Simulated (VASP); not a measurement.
# MoSe2 (P-3m1) in VASP: a series of runs

The runs below take MoSe2 through single point, with PBE+D3(BJ).

Everything below comes from runs of VASP 6.6.1. Logs are shortened: lines on timing, memory, paths and dates and some standing lists are left out, and cuts for length are marked.

### Step 1. The cell of the first run

The typed cell holds 12 atoms: a = 3.277 Å, b = 3.277 Å, c = 25.472 Å, α = 90.00°, β = 90.00°, γ = 120.00°.

### Step 2. Single point, PBE+D3(BJ)

INCAR reads:

```
SYSTEM = MoSe2
ALGO = Normal
EDIFF = 1E-6
ENCUT = 500
GGA = PE
GGA_COMPAT = .False.
ISIF = 2
ISMEAR = 0
IVDW = 12
LASPH = .True.
LCHARG = .False.
LREAL = .False.
LWAVE = .False.
NBANDS = 64
NELECT = 103.0
NELM = 120
PREC = Accurate
SIGMA = 0.02
```

KPOINTS reads:

```
k-points
0
Gamma
  12 12 1
  0 0 0
```

POSCAR reads:

```
MoSe2
1.0
    3.2771409629      0.0000000000      0.0000000000
   -1.6385704815      2.8380873257      0.0000000000
    0.0000000000      0.0000000000     25.4719665710
Mo Se
4 8
Direct
    0.6666666667      0.3333333333      0.8749442279
    0.6666666667      0.3333333333      0.3750367765
    0.3333333333      0.6666666667      0.6249632235
    0.3333333333      0.6666666667      0.1250557721
    0.3333333333      0.6666666667      0.9406684367
    0.3333333333      0.6666666667      0.4407580035
    0.6666666667      0.3333333333      0.6906867692
    0.6666666667      0.3333333333      0.1907803088
    0.3333333333      0.6666666667      0.8092196912
    0.3333333333      0.6666666667      0.3093132308
    0.6666666667      0.3333333333      0.5592419965
    0.6666666667      0.3333333333      0.0593315633
```

Potentials or basis: VASP PAW PBE potentials, release 64 (Mo_sv, Se).

Started as:

```
> cat potpaw_PBE.64/Mo_sv/POTCAR potpaw_PBE.64/Se/POTCAR > POTCAR
> mpirun -np 1 vasp_std > vasp.out
```

OUTCAR:

```text
SYSTEM = MoSe2
   EDIFF = 1E-6
   ENCUT = 500
   GGA = PE
   ISIF = 2
   ISMEAR = 0
   IVDW = 12
   LASPH = .True.
   LREAL = .False.
   NELECT = 103.0
   NELM = 120
   PREC = Accurate
 IVDW          = 12

 ion  position               nearest neighbor table
   1  0.667  0.333  0.875-   5 2.53   5 2.53   5 2.53   9 2.53   9 2.53   9 2.53
   2  0.667  0.333  0.375-   6 2.53   6 2.53   6 2.53  10 2.53  10 2.53  10 2.53
   3  0.333  0.667  0.625-  11 2.53  11 2.53  11 2.53   7 2.53   7 2.53   7 2.53
   4  0.333  0.667  0.125-  12 2.53  12 2.53  12 2.53   8 2.53   8 2.53   8 2.53
   5  0.333  0.667  0.941-   1 2.53   1 2.53   1 2.53
   6  0.333  0.667  0.441-   2 2.53   2 2.53   2 2.53
   7  0.667  0.333  0.691-   3 2.53   3 2.53   3 2.53
   8  0.667  0.333  0.191-   4 2.53   4 2.53   4 2.53
   9  0.333  0.667  0.809-   1 2.53   1 2.53   1 2.53
  10  0.333  0.667  0.309-   2 2.53   2 2.53   2 2.53
  11  0.667  0.333  0.559-   3 2.53   3 2.53   3 2.53
  12  0.667  0.333  0.059-   4 2.53   4 2.53   4 2.53

  LATTYP: Found a hexagonal cell.
 ALAT       =     3.2771409629
 C/A-ratio  =     7.7726185292

  Lattice vectors:

 A1 = (   3.2771409629,   0.0000000000,   0.0000000000)
 A2 = (  -1.6385704815,   2.8380873257,   0.0000000000)
 A3 = (   0.0000000000,   0.0000000000,  25.4719665710)

Analysis of symmetry for initial positions (statically):
=====================================================================
 Subroutine PRICEL returns:
 Original cell was already a primitive cell.

 Routine SETGRP: Setting up the symmetry group for a
 hexagonal supercell.

 Subroutine GETGRP returns: Found 12 space group operations
 (whereof 12 operations were pure point group operations)
 out of a pool of 24 trial point group operations.

The static configuration has the point symmetry D_3d.

Analysis of symmetry for dynamics (positions and initial velocities):
=====================================================================
 Subroutine PRICEL returns:
 Original cell was already a primitive cell.

 Routine SETGRP: Setting up the symmetry group for a
 hexagonal supercell.

 Subroutine GETGRP returns: Found 12 space group operations
 (whereof 12 operations were pure point group operations)
 out of a pool of 24 trial point group operations.

The dynamic configuration has the point symmetry D_3d.

 Subroutine INISYM returns: Found 12 space group operations
 (whereof 12 operations are pure point group operations),
 and found     1 'primitive' translations

----------------------------------------------------------------------------------------

                                     Primitive cell

  volume of cell :     236.9100

  direct lattice vectors                    reciprocal lattice vectors
     3.277140963  0.000000000  0.000000000     0.305144030  0.176174988  0.000000000
    -1.638570481  2.838087326  0.000000000     0.000000000  0.352349976  0.000000000
     0.000000000  0.000000000 25.471966571     0.000000000  0.000000000  0.039258845

  length of vectors
     3.277140963  3.277140963 25.471966571     0.352349976  0.352349976  0.039258845

  position of ions in fractional coordinates (direct lattice)
     0.666666667  0.333333333  0.874944228
     0.666666667  0.333333333  0.375036776
     0.333333333  0.666666667  0.624963224
     0.333333333  0.666666667  0.125055772
     0.333333333  0.666666667  0.940668437
     0.333333333  0.666666667  0.440758004
     0.666666667  0.333333333  0.690686769
     0.666666667  0.333333333  0.190780309
     0.333333333  0.666666667  0.809219691
     0.333333333  0.666666667  0.309313231
     0.666666667  0.333333333  0.559241996
     0.666666667  0.333333333  0.059331563

  ion indices of the primitive-cell ions
   primitive index   ion index
                 1           1
                 2           2
                 3           3
                 4           4
                 5           5
                 6           6
                 7           7
                 8           8
                 9           9
                10          10
                11          11
                12          12

----------------------------------------------------------------------------------------

 KPOINTS: k-points

Automatic generation of k-mesh.
 Grid dimensions read from file:
 generate k-points for:   12   12    1

 Generating k-lattice:

  Cartesian coordinates                     Fractional coordinates (reciprocal lattice)
     0.025428669  0.014681249  0.000000000     0.083333333  0.000000000  0.000000000
     0.000000000  0.029362498  0.000000000     0.000000000  0.083333333  0.000000000
     0.000000000  0.000000000  0.039258845     0.000000000  0.000000000  1.000000000

  Length of vectors
     0.029362498  0.029362498  0.039258845

  Shift w.r.t. Gamma in fractional coordinates (k-lattice)
     0.000000000  0.000000000  0.000000000

 Subroutine IBZKPT returns following result:
 ===========================================

 Found     19 irreducible k-points:

 Following reciprocal coordinates:
            Coordinates               Weight
  0.000000  0.000000  0.000000      1.000000
  0.083333  0.000000  0.000000      6.000000
  0.166667  0.000000  0.000000      6.000000
  0.250000  0.000000  0.000000      6.000000
  0.333333  0.000000  0.000000      6.000000
  0.416667 -0.000000  0.000000      6.000000
[... 11 lines left out ...]
  0.333333  0.250000  0.000000     12.000000
  0.333333  0.333333  0.000000      2.000000
   k-points           NKPTS =     19   k-points in BZ     NKDIM =     19   number of bands    NBANDS=     64
   number of dos      NEDOS =    301   number of ions     NIONS =     12
   total plane-waves  NPLWV = 110592
   dimension x,y,z NGX =    24 NGY =   24 NGZ =  192
   dimension x,y,z NGXF=    48 NGYF=   48 NGZF=  384
   ions per type =               4   8
   NGX,Y,Z   is equivalent  to a cutoff of  12.17, 12.17, 12.53 a.u.
   NGXF,Y,Z  is equivalent  to a cutoff of  24.35, 24.35, 25.06 a.u.
 SYSTEM =  MoSe2
   PREC   = accura    normal or accurate (medium, high low for compatibility)
   ISTART =      0    job   : 0-new  1-cont  2-samecut
   ICHARG =      2    charge: 1-file 2-atom 10-const
   ISPIN  =      1    spin polarized calculation?
   LNONCOLLINEAR =      F non collinear calculations
   LSORBIT =      F    spin-orbit coupling
   LASPH  =      T    aspherical Exc in radial PAW
   ENCUT  =  500.0 eV  36.75 Ry    6.06 a.u.   5.97  5.97 46.44*2*pi/ulx,y,z
   NELM   =    120;   NELMIN=  2; NELMDL= -5     # of ELM steps
   EDIFF  = 0.1E-05   stopping-criterion for ELM
   LREAL  =      F    real-space projection
   EDIFFG = 0.1E-04   stopping-criterion for IOM
   NSW    =      0    number of steps for IOM
   IBRION =     -1    ionic relax: 0-MD 1-quasi-New 2-CG
   NFREE  =      0    steps in history (QN), initial steepest desc. (CG)
   ISIF   =      2    stress and relaxation
   ISYM   =      2    0-nonsym 1-usesym 2-fastsym
   POTIM  = 0.5000    time-step for ionic-motion
   TEBEG  =    0.0;   TEEND  =   0.0 temperature during run
   PSTRESS=    0.0 pullay stress
   NELECT =     103.0000    total number of electrons
   NUPDOWN=      -1.0000    fix difference up-down
   EMIN   =  10.00;   EMAX   =-10.00  energy-range for DOS
   EFERMI =   0.00;   METHOD = LEGACY
   ISMEAR =     0;   SIGMA  =   0.02  broadening in eV -4-tet -1-fermi 0-gaus
   EFERMI_NEDOS =   21; number of points for ismear=-14 and -15
   IALGO  =     38    algorithm
   IMIX   =      4    mixing-type and parameters
     AMIX     =   0.40;   BMIX     =  1.00
     AMIX_MAG =   1.60;   BMIX_MAG =  1.00
  volume/ion in A,a.u.               =      19.74       133.23
  Fermi-wavevector in a.u.,A,eV,Ry     =   1.240203  2.343644 20.927169  1.538104
  Thomas-Fermi vector in A             =   2.374654
   LORBIT       =      0    0 simple, 1 ext, 2 COOP (PROOUT), +10 PAW based schemes
   GGA     = PE    functional components
   LHFCALC =     F    Hartree Fock is set to
   AEXX    =    0.0000 exact exchange contribution
   IVDW    =    12    specifies the selected vdW correction
   LEPSILON=     F    determine dielectric tensor
   LRPA    =     F    only Hartree local field effects (RPA)
 non-spin polarized calculation
 Gauss-broadening in eV      SIGMA  =   0.02
  energy-cutoff  :      500.00
  volume of cell :      236.91
 maximum number of plane-waves:      6084
 NGX is ok and might be reduce to    24

 number of electron     103.0000008 magnetization

 Free energy of the ion-electron system (eV)
  ---------------------------------------------------
  ext. energy  EPLUGINS =         0.00000000
  ---------------------------------------------------
  free energy    TOTEN  =       -85.90018215 eV

  energy without entropy =      -85.89895346  energy(sigma->0) =      -85.89956781

 E-fermi :   6.1199     XC(G=0): -10.7735

 val. band max:        6.0885965672   @ k =   0.3333   0.2500   0.0000
 cond. band min:       6.1203972068   @ k =   0.0833   0.0833   0.0000
 fundamental gap:      0.0318006395
 Fermi energy:         6.1199458879

 k-point     1 :       0.0000    0.0000    0.0000
  band No.  band energies     occupation
      1     -54.6255      2.00000
      2     -54.6255      2.00000
      3     -54.6249      2.00000
      4     -54.6249      2.00000
      5     -28.7923      2.00000
      6     -28.7923      2.00000
[... 55 lines left out ...]
     62       9.3119      0.00000
     63       9.4625      0.00000

 k-point     2 :       0.0833    0.0000    0.0000
  band No.  band energies     occupation
      1     -54.6238      2.00000
      2     -54.6238      2.00000
      3     -54.6232      2.00000
      4     -54.6232      2.00000
      5     -28.7884      2.00000
      6     -28.7884      2.00000
[... 1121 lines left out ...]
      6     -28.7942      2.00000
[... 55 lines left out ...]
     62       9.3712      0.00000
     63       9.3712      0.00000
 [bands above 63 left out]

------------------------ aborting loop because EDIFF is reached ----------------------------------------

 Edisp (eV)   -5.74786

 E8    (eV) :    -2.4797

  FORCE on cell =-STRESS in cart. coord.  units (eV):
  Direction    XX          YY          ZZ          XY          YZ          ZX
  --------------------------------------------------------------------------------------
  -------------------------------------------------------------------------------------
  Total     -10.38911   -10.38911   -14.46631     0.00000     0.00000     0.00000
  in kB     -70.25957   -70.25957   -97.83293     0.00000     0.00000     0.00000
  external pressure =      -79.45 kB  Pullay stress =        0.00 kB

 VOLUME and BASIS-vectors are now :
 -----------------------------------------------------------------------------
  energy-cutoff  :      500.00
  volume of cell :      236.91
      direct lattice vectors                 reciprocal lattice vectors
     3.277140963  0.000000000  0.000000000     0.305144030  0.176174988  0.000000000
    -1.638570481  2.838087326  0.000000000     0.000000000  0.352349976  0.000000000
     0.000000000  0.000000000 25.471966571     0.000000000  0.000000000  0.039258845

 POSITION                                       TOTAL-FORCE (eV/Angst)
 -----------------------------------------------------------------------------------
      1.63857      0.94603     22.28655         0.000000      0.000000     -0.000913
      1.63857      0.94603      9.55292         0.000000     -0.000000     -0.000684
     -0.00000      1.89206     15.91904        -0.000000      0.000000      0.000684
     -0.00000      1.89206      3.18542        -0.000000     -0.000000      0.000913
     -0.00000      1.89206     23.96067        -0.000000      0.000000      0.003127
     -0.00000      1.89206     11.22697        -0.000000     -0.000000      0.000742
      1.63857      0.94603     17.59315        -0.000000      0.000000      0.001311
      1.63857      0.94603      4.85955        -0.000000      0.000000      0.000552
     -0.00000      1.89206     20.61242        -0.000000     -0.000000     -0.000552
     -0.00000      1.89206      7.87882        -0.000000      0.000000     -0.001311
      1.63857      0.94603     14.24499        -0.000000      0.000000     -0.000742
      1.63857      0.94603      1.51129        -0.000000      0.000000     -0.003127
 -----------------------------------------------------------------------------------
    total drift:                                0.000000     -0.000000      0.000000

  FREE ENERGIE OF THE ION-ELECTRON SYSTEM (eV)
  ---------------------------------------------------
  free  energy   TOTEN  =       -91.6480428452 eV

  energy  without entropy=      -91.6468141522  energy(sigma->0) =      -91.64742850
```

It took 9.2 min on 1 thread of Oxide Virtual Turin-like, shared host; peak memory 0.4 GiB.

What came out:

```yaml
Free_energy: -91.6480 eV
Largest_force: 0.003 eV/Å
Dispersion_energy_per_atom: -0.479 eV
```

Forces on the atoms (eV/Å):
```
Mo   0.000  0.000 -0.001
Mo   0.000  0.000 -0.001
Mo   0.000  0.000  0.001
Mo   0.000  0.000  0.001
Se   0.000  0.000  0.003
Se   0.000  0.000  0.001
Se   0.000  0.000  0.001
Se   0.000  0.000  0.001
Se   0.000  0.000 -0.001
Se   0.000  0.000 -0.001
Se   0.000  0.000 -0.001
Se   0.000  0.000 -0.003
```

Caveat: the cell carries a net charge on a neutralising background, which shifts energy and pressure; the cell is charged against a uniform background, so pressure and absolute levels hang on convention; an odd number of electrons without spin polarisation forces a metal; a magnetic or distorted state may lie lower.

(Part 1 of 2 ends here.)
